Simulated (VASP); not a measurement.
# ZnO (ZnO (10-10), 2 layers) in VASP: density of states with PBE

Aim: the density of states of ZnO (ZnO (10-10), 2 layers) with PBE.

Everything below comes from runs of VASP 6.6.1. Logs are shortened: lines on timing, memory, paths and dates and some standing lists are left out, and cuts for length are marked.

## 1. The cell of the first run

The cell holds a slab with vacuum, 4 atoms: a = 3.279 Å, b = 5.294 Å, c = 16.947 Å, α = 90.00°, β = 90.00°, γ = 90.00°.

## 2. Density of states, PBE

File POSCAR:

```
ZnO
1.0
    3.2791047000      0.0000000000      0.0000000000
    0.0000000000      5.2939910131      0.0000000000
    0.0000000000      0.0000000000     16.9466000000
Zn O
2 2
Direct
    0.7500000000      0.0604846020      0.4720712123
    0.2500000000      0.5604846020      0.5279287877
    0.7500000000      0.4395153980      0.4720712123
    0.2500000000      0.9395153980      0.5279287877
```

File INCAR.step1:

```
PREC     = Accurate       # precision mode
ENCUT    = 520            # plane-wave cutoff, eV
EDIFF    = 1E-6           # SCF threshold, eV
ISMEAR   = -1             # smearing method
SIGMA    = 0.02           # smearing width, eV
LREAL    = False          # projectors in reciprocal space
LASPH    = True           # aspherical terms in the spheres
NELM     = 60             # most SCF steps
ALGO     = Normal         # electronic algorithm
ISIF     = 2              # what is computed and relaxed
LWAVE    = False          # write WAVECAR
LCHARG   = True           # write CHGCAR
LDIPOL   = True         
IDIPOL   = 3            
DIPOL    = 0.5 0.5 0.500
GGA      = PE             # functional
NBANDS   = 26             # bands
```

File KPOINTS.step1:

```
Automatic mesh
0
Gamma
  9 6 1
```

File INCAR.step2:

```
PREC     = Accurate       # precision mode
ENCUT    = 520            # plane-wave cutoff, eV
EDIFF    = 1E-6           # SCF threshold, eV
ISMEAR   = -5             # smearing method
SIGMA    = 0.02           # smearing width, eV
LREAL    = False          # projectors in reciprocal space
LASPH    = True           # aspherical terms in the spheres
NELM     = 60             # most SCF steps
ALGO     = Normal         # electronic algorithm
ISIF     = 2              # what is computed and relaxed
LWAVE    = False          # write WAVECAR
LCHARG   = False          # write CHGCAR
LDIPOL   = True         
IDIPOL   = 3            
DIPOL    = 0.5 0.5 0.500
GGA      = PE             # functional
LORBIT   = 11             # projections on sites
NBANDS   = 26             # bands
NEDOS    = 2001           # points of the DOS
ICHARG   = 11             # starting density
```

File KPOINTS.step2:

```
Automatic mesh
0
Gamma
  14 9 1
```

Potentials or basis: VASP PAW PBE potentials, release 64 (Zn, O).

Launch:

```
cat potpaw_PBE.64/Zn/POTCAR potpaw_PBE.64/O/POTCAR > POTCAR
cp INCAR.step1 INCAR
cp KPOINTS.step1 KPOINTS
mpirun -np 1 vasp_std > vasp.out
cp INCAR.step2 INCAR
cp KPOINTS.step2 KPOINTS
mpirun -np 1 vasp_std > vasp.out
```

OUTCAR:

```text
PREC = Accurate
   ENCUT = 520
   EDIFF = 1E-6
   ISMEAR = -5
   LREAL = False
   LASPH = True
   NELM = 60
   ISIF = 2
   GGA = PE
   LORBIT = 11
   ICHARG = 11

 ion  position               nearest neighbor table
   1  0.750  0.060  0.472-   4 2.00   4 2.00   3 2.01
   2  0.250  0.560  0.528-   3 2.00   3 2.00   4 2.01
   3  0.750  0.440  0.472-   2 2.00   2 2.00   1 2.01
   4  0.250  0.940  0.528-   1 2.00   1 2.00   2 2.01

  LATTYP: Found a simple orthorhombic cell.
 ALAT       =     3.2791047000
 B/A-ratio  =     1.6144623296
 C/A-ratio  =     5.1680570004

  Lattice vectors:

 A1 = (   3.2791047000,   0.0000000000,   0.0000000000)
 A2 = (   0.0000000000,   5.2939910131,   0.0000000000)
 A3 = (   0.0000000000,   0.0000000000,  16.9466000000)

Analysis of symmetry for initial positions (statically):
=====================================================================
 Subroutine PRICEL returns:
 Original cell was already a primitive cell.

 Routine SETGRP: Setting up the symmetry group for a
 simple orthorhombic supercell.

 Subroutine GETGRP returns: Found  4 space group operations
 (whereof  1 operations were pure point group operations)
 out of a pool of  8 trial point group operations.

The static configuration has the point symmetry C_1 .
 The point group associated with its full space group is C_2v.

Analysis of symmetry for dynamics (positions and initial velocities):
=====================================================================
 Subroutine PRICEL returns:
 Original cell was already a primitive cell.

 Routine SETGRP: Setting up the symmetry group for a
 simple orthorhombic supercell.

 Subroutine GETGRP returns: Found  4 space group operations
 (whereof  1 operations were pure point group operations)
 out of a pool of  8 trial point group operations.

The dynamic configuration has the point symmetry C_1 .
 The point group associated with its full space group is C_2v.

 Subroutine INISYM returns: Found  4 space group operations
 (whereof  1 operations are pure point group operations),
 and found     1 'primitive' translations

----------------------------------------------------------------------------------------

                                     Primitive cell

  volume of cell :     294.1854

  direct lattice vectors                    reciprocal lattice vectors
     3.279104700  0.000000000  0.000000000     0.304961290  0.000000000  0.000000000
     0.000000000  5.293991013  0.000000000     0.000000000  0.188893407  0.000000000
     0.000000000  0.000000000 16.946600000     0.000000000  0.000000000  0.059008887

  length of vectors
     3.279104700  5.293991013 16.946600000     0.304961290  0.188893407  0.059008887

  position of ions in fractional coordinates (direct lattice)
     0.750000000  0.060484602  0.472071212
     0.250000000  0.560484602  0.527928788
     0.750000000  0.439515398  0.472071212
     0.250000000  0.939515398  0.527928788

  ion indices of the primitive-cell ions
   primitive index   ion index
                 1           1
                 2           2
                 3           3
                 4           4

----------------------------------------------------------------------------------------

 KPOINTS: Automatic mesh

Automatic generation of k-mesh.
 Grid dimensions read from file:
 generate k-points for:   14    9    1

 Generating k-lattice:

  Cartesian coordinates                     Fractional coordinates (reciprocal lattice)
     0.021782949  0.000000000  0.000000000     0.071428571  0.000000000  0.000000000
     0.000000000  0.020988156  0.000000000     0.000000000  0.111111111  0.000000000
     0.000000000  0.000000000  0.059008887     0.000000000  0.000000000  1.000000000

  Length of vectors
     0.021782949  0.020988156  0.059008887

  Shift w.r.t. Gamma in fractional coordinates (k-lattice)
     0.000000000  0.000000000  0.000000000

 TETIRR: Found    357 inequivalent tetrahedra from      756

 Subroutine IBZKPT returns following result:
 ===========================================

 Found     40 irreducible k-points:

 Following reciprocal coordinates:
            Coordinates               Weight
  0.000000  0.000000  0.000000      1.000000
  0.071429  0.000000  0.000000      2.000000
  0.142857  0.000000  0.000000      2.000000
  0.214286  0.000000  0.000000      2.000000
  0.285714  0.000000  0.000000      2.000000
  0.357143  0.000000  0.000000      2.000000
[... 16 lines left out ...]
  0.428571  0.222222  0.000000      4.000000
  0.500000  0.222222  0.000000      2.000000
 [... further k-points ...]
   k-points           NKPTS =     40   k-points in BZ     NKDIM =     40   number of bands    NBANDS=     26
   number of dos      NEDOS =   2001   number of ions     NIONS =      4
   total plane-waves  NPLWV = 120960
   dimension x,y,z NGX =    24 NGY =   40 NGZ =  126
   dimension x,y,z NGXF=    48 NGYF=   80 NGZF=  252
   ions per type =               2   2
   NGX,Y,Z   is equivalent  to a cutoff of  12.17, 12.56, 12.36 a.u.
   NGXF,Y,Z  is equivalent  to a cutoff of  24.34, 25.12, 24.72 a.u.
 SYSTEM =  unknown system
   PREC   = accura    normal or accurate (medium, high low for compatibility)
   ISTART =      0    job   : 0-new  1-cont  2-samecut
   ICHARG =     11    charge: 1-file 2-atom 10-const
   ISPIN  =      1    spin polarized calculation?
   LNONCOLLINEAR =      F non collinear calculations
   LSORBIT =      F    spin-orbit coupling
   LASPH  =      T    aspherical Exc in radial PAW
   ENCUT  =  520.0 eV  38.22 Ry    6.18 a.u.   6.10  9.84 31.51*2*pi/ulx,y,z
   NELM   =     60;   NELMIN=  2; NELMDL=  0     # of ELM steps
   EDIFF  = 0.1E-05   stopping-criterion for ELM
   LREAL  =      F    real-space projection
   EDIFFG = 0.1E-04   stopping-criterion for IOM
   NSW    =      0    number of steps for IOM
   IBRION =     -1    ionic relax: 0-MD 1-quasi-New 2-CG
   NFREE  =      0    steps in history (QN), initial steepest desc. (CG)
   ISIF   =      2    stress and relaxation
   ISYM   =      2    0-nonsym 1-usesym 2-fastsym
   POTIM  = 0.5000    time-step for ionic-motion
   TEBEG  =    0.0;   TEEND  =   0.0 temperature during run
   PSTRESS=    0.0 pullay stress
   NELECT =      36.0000    total number of electrons
   NUPDOWN=      -1.0000    fix difference up-down
   EMIN   =  10.00;   EMAX   =-10.00  energy-range for DOS
   EFERMI =   0.00;   METHOD = LEGACY
   ISMEAR =    -5;   SIGMA  =   0.02  broadening in eV -4-tet -1-fermi 0-gaus
   EFERMI_NEDOS =   21; number of points for ismear=-14 and -15
   IALGO  =     38    algorithm
   IMIX   =      4    mixing-type and parameters
     AMIX     =   0.40;   BMIX     =  1.00
     AMIX_MAG =   1.60;   BMIX_MAG =  1.00
  volume/ion in A,a.u.               =      73.55       496.32
  Fermi-wavevector in a.u.,A,eV,Ry     =   0.812772  1.535916  8.987982  0.660598
  Thomas-Fermi vector in A             =   1.922375
   LORBIT       =     11    0 simple, 1 ext, 2 COOP (PROOUT), +10 PAW based schemes
   GGA     = PE    functional components
   LHFCALC =     F    Hartree Fock is set to
   AEXX    =    0.0000 exact exchange contribution
   IVDW    =     0    specifies the selected vdW correction
   LEPSILON=     F    determine dielectric tensor
   LRPA    =     F    only Hartree local field effects (RPA)
 non-spin polarized calculation
 Fermi weights with tetrahedron method with Bloechl corrections
  energy-cutoff  :      520.00
  volume of cell :      294.19
 maximum number of plane-waves:      7966

 number of electron      36.0000006 magnetization

 dipolmoment           0.000000      0.000000     -0.000000 electrons x Angstroem

 Free energy of the ion-electron system (eV)
  ---------------------------------------------------
  ext. energy  EPLUGINS =         0.00000000
  ---------------------------------------------------
  free energy    TOTEN  =       -15.75490978 eV

  energy without entropy =      -15.75490978  energy(sigma->0) =      -15.75490978

 E-fermi :  -4.3033     XC(G=0):  -2.5962

 val. band max:       -4.3036307309   @ k =   0.0000   0.0000   0.0000
 cond. band min:      -3.1253263003   @ k =   0.0000   0.0000   0.0000
 fundamental gap:      1.1783044306
 Fermi energy:        -4.3033219079

 k-point     1 :       0.0000    0.0000    0.0000
  band No.  band energies     occupation
      1     -21.0309      2.00000
      2     -20.5581      2.00000
      3      -9.8185      2.00000
      4      -9.7870      2.00000
      5      -9.6983      2.00000
      6      -9.5740      2.00000
[... 18 lines left out ...]
     25       3.2150      0.00000
     26       3.9166      0.00000

 k-point     2 :       0.0714    0.0000    0.0000
  band No.  band energies     occupation
      1     -21.0154      2.00000
      2     -20.5539      2.00000
      3      -9.8037      2.00000
      4      -9.7911      2.00000
      5      -9.6720      2.00000
      6      -9.5765      2.00000
[... 18 lines left out ...]
     25       3.3039      0.00000
     26       3.9765      0.00000

 k-point     3 :       0.1429    0.0000    0.0000
  band No.  band energies     occupation
      1     -20.9706      2.00000
      2     -20.5429      2.00000
      3      -9.8095      2.00000
      4      -9.7509      2.00000
      5      -9.6098      2.00000
      6      -9.5754      2.00000
[... 18 lines left out ...]
     25       3.5569      0.00000
     26       4.1234      0.00000

 k-point     4 :       0.2143    0.0000    0.0000
  band No.  band energies     occupation
      1     -20.9023      2.00000
      2     -20.5298      2.00000
      3      -9.8174      2.00000
      4      -9.6828      2.00000
      5      -9.6093      2.00000
      6      -9.4964      2.00000
[... 18 lines left out ...]
     25       3.9300      0.00000
     26       4.3069      0.00000
[... 496 lines left out ...]
      1     -20.7049      2.00000
      2     -20.5450      2.00000
      3      -9.7729      2.00000
      4      -9.6924      2.00000
      5      -9.6014      2.00000
      6      -9.4051      2.00000
[... 18 lines left out ...]
     25       3.9175      0.00000
     26       4.3656      0.00000

 k-point    23 :       0.4286    0.2222    0.0000
  band No.  band energies     occupation
      1     -20.6363      2.00000
      2     -20.5540      2.00000
      3      -9.7355      2.00000
      4      -9.7030      2.00000
      5      -9.5544      2.00000
      6      -9.4240      2.00000
[... 18 lines left out ...]
     25       4.5863      0.00000
     26       4.7403      0.00000

 k-point    24 :       0.5000    0.2222    0.0000
  band No.  band energies     occupation
      1     -20.5844      2.00000
      2     -20.5844      2.00000
      3      -9.7143      2.00000
      4      -9.7143      2.00000
      5      -9.4865      2.00000
      6      -9.4865      2.00000
[... 18 lines left out ...]
     25       4.5955      0.00000
     26       4.5956      0.00000

 [... further k-points ...]

------------------------ aborting loop because EDIFF is reached ----------------------------------------

 vacuum level on the upper side and lower side of the slab       (xc-potential included)        -0.121        -0.121

  FORCE on cell =-STRESS in cart. coord.  units (eV):
  Direction    XX          YY          ZZ          XY          YZ          ZX
  --------------------------------------------------------------------------------------
  -------------------------------------------------------------------------------------
  Total       -2.6430590     -3.8728020     -2.8534205      0.0000000      0.0000000      0.0000000
  in kB      -14.3944934    -21.0918566    -15.5401532      0.0000000      0.0000000      0.0000000
  external PRESSURE =     -17.0088344 kB  Pullay stress =       0.0000000 kB

 VOLUME and BASIS-vectors are now :
 -----------------------------------------------------------------------------
  energy-cutoff  :      520.00
  volume of cell :      294.19
      direct lattice vectors                 reciprocal lattice vectors
     3.279104700  0.000000000  0.000000000     0.304961290  0.000000000  0.000000000
     0.000000000  5.293991013  0.000000000     0.000000000  0.188893407  0.000000000
     0.000000000  0.000000000 16.946600000     0.000000000  0.000000000  0.059008887

 POSITION                                       TOTAL-FORCE (eV/Angst)
 -----------------------------------------------------------------------------------
      2.45933      0.32020      8.00000        -0.000000      0.484362      1.829731
      0.81978      2.96720      8.94660        -0.000000      0.484362     -1.829731
      2.45933      2.32679      8.00000         0.000000     -0.484362      1.081647
      0.81978      4.97379      8.94660         0.000000     -0.484362     -1.081647
 -----------------------------------------------------------------------------------
    total drift:                               -0.000000      0.002082     -0.000024

  FREE ENERGIE OF THE ION-ELECTRON SYSTEM (eV)
  ---------------------------------------------------
  free  energy   TOTEN  =       -15.7549097817 eV

  energy  without entropy=      -15.7549097817  energy(sigma->0) =      -15.75490978

 vacuum level on the upper side and lower side of the slab         0.883         0.883

 total charge

# of ion       s       p       d       tot
------------------------------------------
    1        0.472   0.366   9.843  10.681
    2        0.472   0.366   9.843  10.681
    3        1.564   3.349   0.000   4.913
    4        1.564   3.349   0.000   4.913
--------------------------------------------------
tot          4.072   7.430  19.686  31.187
```

It took 3.1 min on 1 thread of Intel Xeon 6975P-C (Granite Rapids), shared host; peak memory 0.47 GiB.

Results:

```
Valence electrons inside the program's atomic spheres : Zn 10.68; O 4.91
```

Levels at points of the mesh, in eV from the valence-band top:
```csv
k point,band 14,band 15,band 16,band 17,band 18,band 19,band 20,band 21,band 22,band 23
"(0.00, 0.00, 0.00)",-1.92,-1.44,-1.08,-0.35,0.00,1.18,3.30,5.17,5.48,6.13
"(0.50, 0.00, 0.00)",-3.26,-2.09,-2.09,-0.77,-0.77,3.96,3.96,6.65,6.65,8.64
```
